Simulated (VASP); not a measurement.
# WSe2 in VASP: single point with PBEsol+D3(BJ)

Aim: the single point of WSe2 with PBEsol+D3(BJ).

Everything below comes from runs of VASP 6.6.1. Logs are shortened: lines on timing, memory, paths and dates and some standing lists are left out, and cuts for length are marked.

### 1 The cell of the first run

The cell holds a sheet with vacuum, 3 atoms: a = 3.240 Å, b = 3.240 Å, c = 30.520 Å, α = 90.00°, β = 90.00°, γ = 120.00°.

### 2 Single point, PBEsol+D3(BJ)

Contents of INCAR:

```
  PREC = Accurate
  ENCUT = 400
  EDIFF = 1E-6
  ISMEAR = 0
  SIGMA = 0.03
  LREAL = False
  LASPH = True
  NELM = 120
  ALGO = Normal
  ISIF = 2
  LWAVE = False
  LCHARG = False
  LDIPOL = True
  IDIPOL = 3
  DIPOL = 0.5 0.5 0.284
  GGA = PS
  IVDW = 12
  NBANDS = 20
  GGA_COMPAT = False
  NELMDL = -8
```

Contents of KPOINTS:

```
Automatic mesh
0
Gamma
  12 12 1
```

Contents of POSCAR:

```
WSe2
1.0
    3.2404417977      0.0000000000      0.0000000000
   -1.6202208989      2.8063049163      0.0000000000
    0.0000000000      0.0000000000     30.5199999966
Se W
2 1
Direct
    0.6666666667      0.3333333333      0.2293356846
    0.6666666667      0.3333333333      0.3394716549
    0.3333333333      0.6666666667      0.2844036698
```

Potentials or basis: VASP PAW PBE potentials, release 64 (Se, W_sv).

Command:

```bash
$ cat potpaw_PBE.64/Se/POTCAR potpaw_PBE.64/W_sv/POTCAR > POTCAR
$ mpirun -np 1 vasp_std > vasp.out
```

OUTCAR:

```text
PREC = Accurate
   ENCUT = 400
   EDIFF = 1E-6
   ISMEAR = 0
   LREAL = False
   LASPH = True
   NELM = 120
   ISIF = 2
   GGA = PS
   IVDW = 12
   NELMDL = -8
 IVDW          = 12

 ion  position               nearest neighbor table
   1  0.667  0.333  0.229-   3 2.51   3 2.51   3 2.51
   2  0.667  0.333  0.339-   3 2.51   3 2.51   3 2.51
   3  0.333  0.667  0.284-   2 2.51   2 2.51   2 2.51   1 2.51   1 2.51   1 2.51

  LATTYP: Found a hexagonal cell.
 ALAT       =     3.2404417977
 C/A-ratio  =     9.4184688083

  Lattice vectors:

 A1 = (   3.2404417977,   0.0000000000,   0.0000000000)
 A2 = (  -1.6202208989,   2.8063049163,   0.0000000000)
 A3 = (   0.0000000000,   0.0000000000,  30.5199999966)

Analysis of symmetry for initial positions (statically):
=====================================================================
 Subroutine PRICEL returns:
 Original cell was already a primitive cell.

 Routine SETGRP: Setting up the symmetry group for a
 hexagonal supercell.

 Subroutine GETGRP returns: Found 12 space group operations
 (whereof  6 operations were pure point group operations)
 out of a pool of 24 trial point group operations.

The static configuration has the point symmetry C_3v.
 The point group associated with its full space group is D_3h.

Analysis of symmetry for dynamics (positions and initial velocities):
=====================================================================
 Subroutine PRICEL returns:
 Original cell was already a primitive cell.

 Routine SETGRP: Setting up the symmetry group for a
 hexagonal supercell.

 Subroutine GETGRP returns: Found 12 space group operations
 (whereof  6 operations were pure point group operations)
 out of a pool of 24 trial point group operations.

The dynamic configuration has the point symmetry C_3v.
 The point group associated with its full space group is D_3h.

 Subroutine INISYM returns: Found 12 space group operations
 (whereof  6 operations are pure point group operations),
 and found     1 'primitive' translations

----------------------------------------------------------------------------------------

                                     Primitive cell

  volume of cell :     277.5387

  direct lattice vectors                    reciprocal lattice vectors
     3.240441798  0.000000000  0.000000000     0.308599895  0.178170233  0.000000000
    -1.620220899  2.806304916  0.000000000     0.000000000  0.356340465  0.000000000
[... 87 lines left out ...]
   ISIF   =      2    stress and relaxation
   ISYM   =      2    0-nonsym 1-usesym 2-fastsym
   POTIM  = 0.5000    time-step for ionic-motion
   TEBEG  =    0.0;   TEEND  =   0.0 temperature during run
   PSTRESS=    0.0 pullay stress
   NELECT =      26.0000    total number of electrons
   NUPDOWN=      -1.0000    fix difference up-down
   EMIN   =  10.00;   EMAX   =-10.00  energy-range for DOS
   EFERMI =   0.00;   METHOD = LEGACY
   ISMEAR =     0;   SIGMA  =   0.03  broadening in eV -4-tet -1-fermi 0-gaus
   EFERMI_NEDOS =   21; number of points for ismear=-14 and -15
   IALGO  =     38    algorithm
   IMIX   =      4    mixing-type and parameters
     AMIX     =   0.40;   BMIX     =  1.00
     AMIX_MAG =   1.60;   BMIX_MAG =  1.00
  volume/ion in A,a.u.               =      92.51       624.31
  Fermi-wavevector in a.u.,A,eV,Ry     =   0.743518  1.405045  7.521557  0.552819
  Thomas-Fermi vector in A             =   1.838652
   LORBIT       =      0    0 simple, 1 ext, 2 COOP (PROOUT), +10 PAW based schemes
   GGA     = PS    functional components
   LHFCALC =     F    Hartree Fock is set to
   AEXX    =    0.0000 exact exchange contribution
   IVDW    =    12    specifies the selected vdW correction
   LEPSILON=     F    determine dielectric tensor
   LRPA    =     F    only Hartree local field effects (RPA)
 non-spin polarized calculation
 Gauss-broadening in eV      SIGMA  =   0.03
  energy-cutoff  :      400.00
  volume of cell :      277.54
 maximum number of plane-waves:      5075
 NGX is ok and might be reduce to    24

 dipolmoment           0.000000      0.000000     -0.000017 electrons x Angstroem

 number of electron      26.0000003 magnetization

 dipolmoment           0.000000      0.000000      0.000003 electrons x Angstroem

 Free energy of the ion-electron system (eV)
  ---------------------------------------------------
  ext. energy  EPLUGINS =         0.00000000
  ---------------------------------------------------
  free energy    TOTEN  =       -23.22464863 eV

  energy without entropy =      -23.22464863  energy(sigma->0) =      -23.22464863

 E-fermi :  -2.5108     XC(G=0):  -2.6920

 val. band max:       -2.7152383055   @ k =   0.3333   0.3333   0.0000
 cond. band min:      -1.0655679761   @ k =   0.1667   0.1667   0.0000
 fundamental gap:      1.6496703293
 Fermi energy:        -2.5107837054

 k-point     1 :       0.0000    0.0000    0.0000
  band No.  band energies     occupation
      1     -76.6228      2.00000
      2     -40.9117      2.00000
      3     -40.7296      2.00000
      4     -40.7296      2.00000
      5     -17.7163      2.00000
      6     -16.4163      2.00000
[... 426 lines left out ...]
     19       3.9111      0.00000
     20       6.0070      0.00000

------------------------ aborting loop because EDIFF is reached ----------------------------------------

 vacuum level on the upper side and lower side of the slab       (xc-potential included)        -0.009        -0.009

 Edisp (eV)   -0.87573

 E8    (eV) :    -0.6110

  FORCE on cell =-STRESS in cart. coord.  units (eV):
  Direction    XX          YY          ZZ          XY          YZ          ZX
  --------------------------------------------------------------------------------------
  -------------------------------------------------------------------------------------
  Total       0.12930     0.12930     0.18897    -0.00000     0.00000     0.00000
  in kB       0.74643     0.74643     1.09091    -0.00000     0.00000     0.00000
  external pressure =        0.86 kB  Pullay stress =        0.00 kB

 VOLUME and BASIS-vectors are now :
 -----------------------------------------------------------------------------
  energy-cutoff  :      400.00
  volume of cell :      277.54
      direct lattice vectors                 reciprocal lattice vectors
     3.240441798  0.000000000  0.000000000     0.308599895  0.178170233  0.000000000
    -1.620220899  2.806304916  0.000000000     0.000000000  0.356340465  0.000000000
     0.000000000  0.000000000 30.519999997     0.000000000  0.000000000  0.032765400

 POSITION                                       TOTAL-FORCE (eV/Angst)
 -----------------------------------------------------------------------------------
      1.62022      0.93543      6.99933        -0.000000      0.000000     -0.064882
      1.62022      0.93543     10.36067        -0.000000      0.000000      0.064882
     -0.00000      1.87087      8.68000         0.000000      0.000000      0.000000
 -----------------------------------------------------------------------------------
    total drift:                                0.000000     -0.000000      0.000180

  FREE ENERGIE OF THE ION-ELECTRON SYSTEM (eV)
  ---------------------------------------------------
  free  energy   TOTEN  =       -24.1003754707 eV

  energy  without entropy=      -24.1003754707  energy(sigma->0) =      -24.10037547

 vacuum level on the upper side and lower side of the slab         2.384         2.384
```

OSZICAR:

```text
N       E                     dE             d eps       ncg     rms          rms(c)
DAV:   1     0.157690101131E+03    0.15769E+03   -0.11592E+04   936   0.798E+02
DAV:   2    -0.937085717791E+01   -0.16706E+03   -0.16220E+03  1068   0.199E+02
DAV:   3    -0.239946095659E+02   -0.14624E+02   -0.14562E+02  1056   0.594E+01
[... 18 lines left out ...]
DAV:  22    -0.232246400505E+02   -0.87257E-05   -0.22903E-07   764   0.129E-03    0.880E-04
DAV:  23    -0.232246450680E+02   -0.50175E-05   -0.12272E-07   692   0.776E-04    0.404E-04
DAV:  24    -0.232246472850E+02   -0.22170E-05   -0.47533E-08   680   0.478E-04    0.224E-04
DAV:  25    -0.232246484590E+02   -0.11740E-05   -0.12668E-08   604   0.335E-04    0.152E-04
DAV:  26    -0.232246486329E+02   -0.17392E-06   -0.69140E-10   520   0.120E-04
   1 F= -.24100375E+02 E0= -.24100375E+02  d E =-.158429E-23
```

Wall time 4 min (1 thread of Intel Xeon (Emerald Rapids), shared host); peak memory 0.36 GiB.

What came out:

```yaml
Free_energy: -24.1004 eV
Largest_force: 0.065 eV/Å
Band_gap_on_the_k_mesh: 1.65 eV (least direct gap 1.81 eV)
Dispersion_energy_per_atom: -0.292 eV
```

Forces on the atoms (eV/Å):
```
Se   0.000  0.000 -0.065
Se   0.000  0.000  0.065
W    0.000  0.000  0.000
```

Caveat: the PAW data sets were made with another functional, which shifts forces and pressure a little; spin-orbit coupling is left out, which moves the levels of the heavy elements.
